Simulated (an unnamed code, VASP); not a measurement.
BiIr: VASP beside the unnamed code

```
Ir Bi
1.0
     0.00000    3.00504    3.00504
     3.00504    0.00000    3.00504
     3.00504    3.00504    0.00000
Ir Bi
1 1
Cartesian
  0.0000 0.0000 0.0000
  1.5025 1.5025 1.5025
```

Alike in both runs: task single point; functional PBE; k mesh 11 × 11 × 11; occupations fermi-dirac, width 0.03 eV; no spin polarisation.

```csv
,VASP,unnamed code
version,VASP 6.6.1,unnamed code
potentials or method,"VASP PAW PBE potentials, release 64 (Ir, Bi_d), cutoff 500 eV","all-electron LAPW, scalar-relativistic"
```

The unnamed code gave:

* gap on the k mesh at the Fermi level (eV): none
* pressure (GPa): 6.1

Estimate VASP's values.

gap on the k mesh at the Fermi level (eV): none; pressure (GPa): 6.2.

A gap of «none» marks a metal or a gap that the smearing closes. The unnamed code ran all-electron here, and VASP with PAW potentials.

Neither program's run includes spin-orbit coupling.

Time and hardware:

- unnamed code: 53 s of wall time on 1 thread of an Intel Xeon Platinum 8488C (Sapphire Rapids), started by `dft run input.yaml --threads 1 --pin off --max-ram 2048MiB --backend cpu --events-out ev --progress --plain --runs-dir out`.

Each time is that of a single run on a shared host, so it is rough. A time includes anything else that the run computed. The unnamed code was a development build. These times show the scale of the cost.
